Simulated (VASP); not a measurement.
# Fe (P6_3/mmc) in VASP: further runs

Runs on Fe. Level: PBE+D3(BJ). Tasks: single point, relaxation of cell and atoms.

Everything below comes from runs of VASP 6.6.1. Logs are shortened: lines on timing, memory, paths and dates and some standing lists are left out, and cuts for length are marked.

## 1. The cell of the first run

Symmetry: P6_3/mmc, No. 194, hexagonal system. Conventional cell: a = 2.452 Å, b = 2.452 Å, c = 8.556 Å, α = 90.00°, β = 90.00°, γ = 120.00°. Within 3.2 Å of Fe (site symmetry -3m) lie 12 Fe at 2.45 to 2.57 Å. Fe (site symmetry -6m2) has 12 Fe at 2.45 to 2.57 Å within 3.2 Å.

This isn't the form of Fe at room conditions, which is bcc.

## 2. Single point, PBE+D3(BJ), collinear spin, ferromagnetic start

File INCAR:

```
PREC = Accurate ; ENCUT = 520
EDIFF = 1E-6 ; ISMEAR = 0
SIGMA = 0.1 ; LREAL = F
LASPH = T ; NELM = 150
ALGO = Normal ; ISIF = 2
LWAVE = F ; LCHARG = F
ISPIN = 2 ; MAGMOM = 3.59 3.59 3.59 3.59
LORBIT = 11 ; LMAXMIX = 4
GGA = PE ; IVDW = 12
NBANDS = 28
```

File KPOINTS:

```
Automatic mesh
0
Gamma
  6 6 2
```

File POSCAR:

```
Fe
1.0
    2.4524330124      0.0000000000      0.0000000000
   -1.2262165062      2.1238692898      0.0000000000
    0.0000000000      0.0000000000      8.5556210627
Fe
4
Direct
    0.0000000000      0.0000000000      0.0000000000
    0.3333333333      0.6666666667      0.2500000000
    0.0000000000      0.0000000000      0.5000000000
    0.6666666667      0.3333333333      0.7500000000
```

Potentials or basis: VASP PAW PBE potentials, release 64 (Fe).

Started as:

```console
> cat potpaw_PBE.64/Fe/POTCAR > POTCAR
> mpirun -np 1 vasp_std > vasp.out
```

OUTCAR:

```text
PREC = Accurate
   ENCUT = 520
   EDIFF = 1E-6
   ISMEAR = 0
   LREAL = F
   LASPH = T
   NELM = 150
   ISIF = 2
   ISPIN = 2
   LORBIT = 11
   GGA = PE
   IVDW = 12
 IVDW          = 12

 ion  position               nearest neighbor table
   1  0.000  0.000  0.000-   2 2.57   4 2.57   2 2.57   4 2.57   4 2.57   2 2.57
   2  0.333  0.667  0.250-   1 2.57   3 2.57   1 2.57   3 2.57   1 2.57   3 2.57
   3  0.000  0.000  0.500-   2 2.57   4 2.57   2 2.57   4 2.57   4 2.57   2 2.57
   4  0.667  0.333  0.750-   1 2.57   3 2.57   1 2.57   3 2.57   1 2.57   3 2.57

  LATTYP: Found a hexagonal cell.
 ALAT       =     2.4524330124
 C/A-ratio  =     3.4886257930

  Lattice vectors:

 A1 = (   2.4524330124,   0.0000000000,   0.0000000000)
 A2 = (  -1.2262165062,   2.1238692898,   0.0000000000)
 A3 = (   0.0000000000,   0.0000000000,   8.5556210627)

Analysis of symmetry for initial positions (statically):
=====================================================================
 Subroutine PRICEL returns:
 Original cell was already a primitive cell.

 Routine SETGRP: Setting up the symmetry group for a
 hexagonal supercell.

 Subroutine GETGRP returns: Found 24 space group operations
 (whereof 12 operations were pure point group operations)
 out of a pool of 24 trial point group operations.

The static configuration has the point symmetry D_3d.
 The point group associated with its full space group is D_6h.

Analysis of symmetry for dynamics (positions and initial velocities):
=====================================================================
 Subroutine PRICEL returns:
 Original cell was already a primitive cell.

 Routine SETGRP: Setting up the symmetry group for a
 hexagonal supercell.

 Subroutine GETGRP returns: Found 24 space group operations
 (whereof 12 operations were pure point group operations)
 out of a pool of 24 trial point group operations.

The dynamic configuration has the point symmetry D_3d.
 The point group associated with its full space group is D_6h.

Analysis of structural, dynamic, and magnetic symmetry:
=====================================================================
 Subroutine PRICEL returns:
 Original cell was already a primitive cell.

 Routine SETGRP: Setting up the symmetry group for a
 hexagonal supercell.

 Subroutine GETGRP returns: Found 24 space group operations
 (whereof 12 operations were pure point group operations)
 out of a pool of 24 trial point group operations.
[... 120 lines left out ...]
   GGA     = PE    functional components
   LHFCALC =     F    Hartree Fock is set to
   AEXX    =    0.0000 exact exchange contribution
   IVDW    =    12    specifies the selected vdW correction
   LEPSILON=     F    determine dielectric tensor
   LRPA    =     F    only Hartree local field effects (RPA)
 spin polarized calculation
 Gauss-broadening in eV      SIGMA  =   0.10
  energy-cutoff  :      520.00
  volume of cell :       44.56
 maximum number of plane-waves:      1218
   NGX =  9   NGY =  9   NGZ = 31

 number of electron      32.0000024 magnetization      10.0951919

 number of electron      32.0000024 magnetization       8.2376781

 Free energy of the ion-electron system (eV)
  ---------------------------------------------------
  ext. energy  EPLUGINS =         0.00000000
  ---------------------------------------------------
  free energy    TOTEN  =       -32.20388779 eV

  energy without entropy =      -32.18301528  energy(sigma->0) =      -32.19345154

 E-fermi :   6.0751     XC(G=0): -13.2261

 val. band max:        6.0731894864   @ k =   0.3333  -0.0000   0.5000
 cond. band min:       6.1238460663   @ k =   0.5000  -0.0000   0.0000
 fundamental gap:      0.0506565799
 Fermi energy:         6.0751067756

 spin component 1

 k-point     1 :       0.0000    0.0000    0.0000
  band No.  band energies     occupation
      1      -2.5360      1.00000
      2      -0.5375      1.00000
      3      -0.5175      1.00000
      4       1.0824      1.00000
      5       3.2762      1.00000
      6       3.2985      1.00000
[... 423 lines left out ...]
     27      15.6592      0.00000
     28      15.6592      0.00000
 Fermi energy:         6.0751067756

 spin component 2

 k-point     1 :       0.0000    0.0000    0.0000
  band No.  band energies     occupation
      1      -2.3308      1.00000
      2      -0.2615      1.00000
      3      -0.2544      1.00000
      4       2.0373      1.00000
      5       4.6176      1.00000
      6       4.6565      1.00000
[... 423 lines left out ...]
     27      16.5196      0.00000
     28      16.5196      0.00000

------------------------ aborting loop because EDIFF is reached ----------------------------------------

 Edisp (eV)   -1.45928

 E8    (eV) :    -0.6520

  FORCE on cell =-STRESS in cart. coord.  units (eV):
  Direction    XX          YY          ZZ          XY          YZ          ZX
  --------------------------------------------------------------------------------------
  -------------------------------------------------------------------------------------
  Total       0.05593     0.05593     0.00354     0.00000    -0.00000    -0.00000
  in kB       2.01093     2.01093     0.12736     0.00000    -0.00000    -0.00000
  external pressure =        1.38 kB  Pullay stress =        0.00 kB

 VOLUME and BASIS-vectors are now :
 -----------------------------------------------------------------------------
  energy-cutoff  :      520.00
  volume of cell :       44.56
      direct lattice vectors                 reciprocal lattice vectors
     2.452433012  0.000000000  0.000000000     0.407758334  0.235419384  0.000000000
    -1.226216506  2.123869290  0.000000000     0.000000000  0.470838768  0.000000000
     0.000000000  0.000000000  8.555621063     0.000000000  0.000000000  0.116882222

 POSITION                                       TOTAL-FORCE (eV/Angst)
 -----------------------------------------------------------------------------------
      0.00000      0.00000      0.00000        -0.000000     -0.000000      0.000000
     -0.00000      1.41591      2.13891         0.000000      0.000000     -0.000000
      0.00000      0.00000      4.27781        -0.000000     -0.000000      0.000000
      1.22622      0.70796      6.41672        -0.000000     -0.000000     -0.000000
 -----------------------------------------------------------------------------------
    total drift:                                0.000000     -0.000000      0.000000

  FREE ENERGIE OF THE ION-ELECTRON SYSTEM (eV)
  ---------------------------------------------------
  free  energy   TOTEN  =       -33.6631720331 eV

  energy  without entropy=      -33.6422995291  energy(sigma->0) =      -33.65273578

 total charge

# of ion       s       p       d       tot
------------------------------------------
    1        0.503   0.558   6.257   7.319
    2        0.503   0.561   6.253   7.317
    3        0.503   0.558   6.257   7.319
    4        0.503   0.561   6.253   7.317
--------------------------------------------------
tot          2.013   2.240  25.020  29.272

 magnetization (x)

# of ion       s       p       d       tot
------------------------------------------
    1       -0.015  -0.041   2.109   2.054
    2       -0.015  -0.046   2.100   2.039
    3       -0.015  -0.041   2.109   2.054
    4       -0.015  -0.046   2.100   2.039
--------------------------------------------------
tot         -0.060  -0.174   8.419   8.186
```

OSZICAR:

```text
N       E                     dE             d eps       ncg     rms          rms(c)
DAV:   1     0.228940942208E+03    0.22894E+03   -0.14192E+04  1624   0.152E+03
DAV:   2    -0.222216141271E+02   -0.25116E+03   -0.23670E+03  1568   0.304E+02
DAV:   3    -0.346070203315E+02   -0.12385E+02   -0.11515E+02  1696   0.961E+01
DAV:   4    -0.347656447540E+02   -0.15862E+00   -0.15830E+00  1732   0.119E+01
DAV:   5    -0.347670977093E+02   -0.14530E-02   -0.14529E-02  1744   0.940E-01    0.249E+01
DAV:   6    -0.314878068763E+02    0.32793E+01   -0.22188E+01  1704   0.697E+01    0.124E+01
DAV:   7    -0.324490608737E+02   -0.96125E+00   -0.47745E+00  1932   0.318E+01    0.115E+01
DAV:   8    -0.334492417738E+02   -0.10002E+01   -0.12385E+01  1916   0.507E+01    0.176E+01
DAV:   9    -0.321739266694E+02    0.12753E+01   -0.66864E+00  1980   0.328E+01    0.327E+00
DAV:  10    -0.321984325090E+02   -0.24506E-01   -0.28607E-01  2012   0.698E+00    0.111E+00
DAV:  11    -0.322020511499E+02   -0.36186E-02   -0.29121E-02  1772   0.230E+00    0.537E-01
DAV:  12    -0.322038653912E+02   -0.18142E-02   -0.23180E-03  2232   0.574E-01    0.320E-01
DAV:  13    -0.322037954177E+02    0.69973E-04   -0.76914E-04  1792   0.463E-01    0.138E-01
DAV:  14    -0.322038892701E+02   -0.93852E-04   -0.86420E-05  2192   0.124E-01    0.630E-02
DAV:  15    -0.322038906706E+02   -0.14005E-05   -0.13189E-05  1944   0.654E-02    0.332E-02
DAV:  16    -0.322038879170E+02    0.27536E-05   -0.12189E-05  1836   0.612E-02    0.122E-02
DAV:  17    -0.322038877880E+02    0.12893E-06   -0.33135E-06  1196   0.200E-02
   1 F= -.33663172E+02 E0= -.33652736E+02  d E =-.208725E-01  mag=     8.2379
```

stdout:

```text
POSCAR found type information on POSCAR Fe
 POSCAR found :  1 types and       4 ions
 scaLAPACK will be used
 LDA part: xc-table for (Slater+PW92), standard interpolation
 POSCAR, INCAR and KPOINTS ok, starting setup
 FFT: planning ... GRIDC
 FFT: planning ... GRID_SOFT
 FFT: planning ... GRID
 WAVECAR not read
 entering main loop
```

Wall time 2 min (1 thread of Intel Xeon 8259CL, shared host); peak memory 0.19 GiB.

What came out:

```
Free energy                                           : -33.6632 eV
Pressure                                              : 0.1 GPa
Net moment                                            : 8.24 μB per cell
Site moments                                          : Fe +2.05, +2.04 (each value once) μB
Valence electrons inside the program's atomic spheres : Fe 7.32
Dispersion energy per atom                            : -0.365 eV
```

Stress tensor (GPa, compression positive):
```
0.20 0.00 0.00
0.00 0.20 0.00
0.00 0.00 0.01
```

Caveat: the k points lie up to 0.49 Å⁻¹ apart.

## 3. Relaxation of cell and atoms, PBE+D3(BJ), collinear spin, ferromagnetic start

This run uses another cell than the first one, of 24.77 Å³/atom.

File INCAR:

```
  PREC = Accurate
  ENCUT = 600
  EDIFF = 1E-7
  ISMEAR = 0
  SIGMA = 0.1
  LREAL = False
  LASPH = True
  NELM = 150
  ALGO = Fast
  ISIF = 3
  LWAVE = False
  LCHARG = False
  ISPIN = 2
  MAGMOM = 3.59 3.59 3.59 3.59
  LORBIT = 11
  LMAXMIX = 4
  GGA = PE
  IVDW = 12
  IBRION = 2
  NSW = 80
  EDIFFG = -0.05
```

KPOINTS is that of step 2.

File POSCAR:

```
Fe
1.0
    3.2721831497      0.0000000000      0.0000000000
   -1.6360915748      2.8337937335      0.0000000000
    0.0000000000      0.0000000000     10.6861865500
Fe
4
Direct
    0.0000000000      0.0000000000      0.0000000000
    0.3333333333      0.6666666667      0.2500000000
    0.0000000000      0.0000000000      0.5000000000
    0.6666666667      0.3333333333      0.7500000000
```

Potentials or basis: VASP PAW PBE potentials, release 64 (Fe).

Started as:

```console
> cat potpaw_PBE.64/Fe/POTCAR > POTCAR
> mpirun -np 1 vasp_std > vasp.out
```

OUTCAR:

```text
PREC = Accurate
   ENCUT = 600
   EDIFF = 1E-7
   ISMEAR = 0
   LREAL = False
   LASPH = True
   NELM = 150
   ISIF = 3
   ISPIN = 2
   LORBIT = 11
   GGA = PE
   IVDW = 12
   IBRION = 2
   NSW = 80
   EDIFFG = -0.05
 IVDW          = 12

 ion  position               nearest neighbor table
   1  0.000  0.000  0.000-
   2  0.333  0.667  0.250-
   3  0.000  0.000  0.500-
   4  0.667  0.333  0.750-

  LATTYP: Found a hexagonal cell.
 ALAT       =     3.2721831497
 C/A-ratio  =     3.2657666338

  Lattice vectors:

 A1 = (   3.2721831497,   0.0000000000,   0.0000000000)
 A2 = (  -1.6360915748,   2.8337937335,   0.0000000000)
 A3 = (   0.0000000000,   0.0000000000,  10.6861865500)

Analysis of symmetry for initial positions (statically):
=====================================================================
 Subroutine PRICEL returns:
 Original cell was already a primitive cell.

 Routine SETGRP: Setting up the symmetry group for a
[... 172 lines left out ...]

 number of electron      32.0000002 magnetization      12.4986794

 Free energy of the ion-electron system (eV)
  ---------------------------------------------------
  ext. energy  EPLUGINS =         0.00000000
  ---------------------------------------------------
  free energy    TOTEN  =       -25.20121261 eV

  energy without entropy =      -25.15619093  energy(sigma->0) =      -25.17870177

 E-fermi :   1.1706     XC(G=0):  -9.3151

 val. band max:        1.1481870120   @ k =   0.1667   0.0000   0.0000
 cond. band min:       1.1717860699   @ k =   0.0000   0.0000   0.0000
 fundamental gap:      0.0235990580
 Fermi energy:         1.1705890558
[... 2671 lines left out ...]
     26       7.7289      0.00000
     27      10.1550      0.00000

[... ionic steps 4 to 9 ...]

--------------------------------------- Ionic step       10  -------------------------------------------

 number of electron      32.0000002 magnetization      -0.0001219

 number of electron      32.0000002 magnetization       0.0002329
[... 83 lines left out ...]
--------------------------------------- Ionic step       12  -------------------------------------------

 number of electron      32.0000002 magnetization       0.0001221

 Free energy of the ion-electron system (eV)
  ---------------------------------------------------
  ext. energy  EPLUGINS =         0.00000000
  ---------------------------------------------------
  free energy    TOTEN  =       -32.38526349 eV

  energy without entropy =      -32.33487021  energy(sigma->0) =      -32.36006685

 E-fermi :   7.1682     XC(G=0): -13.8952

 val. band max:        7.1407911657   @ k =   0.3333   0.0000   0.5000
 cond. band min:       7.1916718118   @ k =   0.1667   0.1667   0.0000
 fundamental gap:      0.0508806460
 Fermi energy:         7.1682018386
[... 878 lines left out ...]
  FREE ENERGIE OF THE ION-ELECTRON SYSTEM (eV)
  ---------------------------------------------------
  free  energy   TOTEN  =       -34.0146430639 eV

  energy  without entropy=      -33.9642497843  energy(sigma->0) =      -33.98944642

 reached required accuracy - stopping structural energy minimisation

 total charge

# of ion       s       p       d       tot
------------------------------------------
    1        0.548   0.654   6.356   7.558
    2        0.548   0.650   6.361   7.559
    3        0.548   0.654   6.356   7.558
    4        0.548   0.650   6.361   7.559
--------------------------------------------------
tot          2.191   2.608  25.435  30.234

 magnetization (x)

# of ion       s       p       d       tot
------------------------------------------
    1        0.000   0.000   0.000   0.000
    2       -0.000   0.000   0.000   0.000
    3        0.000   0.000   0.000   0.000
    4       -0.000   0.000   0.000   0.000
--------------------------------------------------
tot          0.000   0.000   0.000   0.000
```

Wall time 89 min (1 thread of Intel Xeon 8259CL, shared host); peak memory 0.38 GiB.

Results:

```
Free energy                                           : -34.0146 eV
Relaxed volume                                        : 10.01 Å³/atom
Relaxed cell                                          : a = 2.436 Å, b = 2.436 Å, c = 7.793 Å, α = 90.00°, β = 90.00°, γ = 120.00°
Space group after relaxing (to 0.1 Å)                 : P6_3/mmc (No. 194)
Pressure after relaxing                               : -0.1 GPa
Band gap on the k mesh                                : zero (filled and empty bands overlap)
Net moment                                            : 0.00 μB per cell
Valence electrons inside the program's atomic spheres : Fe 7.56
Dispersion energy per atom                            : -0.407 eV
```

Stress tensor (GPa, compression positive):
```
-0.22  0.00  0.00
 0.00 -0.22  0.00
 0.00  0.00  0.02
```

Final structure:
```cif
data_structure
_symmetry_space_group_name_H-M 'P 1'
_symmetry_Int_Tables_number 1
_cell_length_a 2.4358
_cell_length_b 2.4358
_cell_length_c 7.7931
_cell_angle_alpha 90.000
_cell_angle_beta 90.000
_cell_angle_gamma 120.000
_cell_volume 40.04
loop_
_atom_site_label
_atom_site_type_symbol
_atom_site_fract_x
_atom_site_fract_y
_atom_site_fract_z
_atom_site_occupancy
Fe1 Fe 0.00000 0.00000 0.00000 1
Fe2 Fe 0.33333 0.66667 0.25000 1
Fe3 Fe 0.00000 0.00000 0.50000 1
Fe4 Fe 0.66667 0.33333 0.75000 1
```

Levels at points of the mesh, in eV from the Fermi level:
Spin up:
| k point | band 12 | band 13 | band 14 | band 15 | band 16 | band 17 | band 18 | band 19 | band 20 | band 21 |
| --- | --- | --- | --- | --- | --- | --- | --- | --- | --- | --- |
| (0.00, 0.00, 0.00) | -1.53 | -1.53 | -1.44 | -1.44 | -0.56 | -0.56 | -0.09 | -0.09 | 0.29 | 0.29 |
| (0.50, 0.00, 0.00) | -0.68 | -0.63 | 0.79 | 0.83 | 0.86 | 0.92 | 0.97 | 1.04 | 1.12 | 1.15 |
| (0.00, 0.00, 0.50) | -1.65 | -1.65 | -1.65 | -1.22 | -1.22 | -0.30 | -0.30 | -0.30 | -0.30 | 0.61 |
| (0.50, 0.00, 0.50) | -1.11 | -0.47 | -0.47 | 0.47 | 0.47 | 0.85 | 0.85 | 1.03 | 1.03 | 2.53 |
Spin down:
```csv
k point,band 14,band 15,band 16,band 17,band 18,band 19
"(0.00, 0.00, 0.00)",-1.44,-1.44,-0.56,-0.56,-0.09,-0.09
"(0.50, 0.00, 0.00)",0.79,0.83,0.86,0.92,0.97,1.04
"(0.00, 0.00, 0.50)",-1.65,-1.22,-1.22,-0.30,-0.30,-0.30
"(0.50, 0.00, 0.50)",-0.47,0.47,0.47,0.85,0.85,1.03
```

Caveat: the k points lie up to 0.50 Å⁻¹ apart in the final cell, too coarse for converged energies and pressures of a metal; the volume moved by over 15 % at a fixed basis, so the end points are rough; the moments typed at the start vanished in this run.

The gap in the log of VASP goes by the Fermi energy; the results here count the filled bands.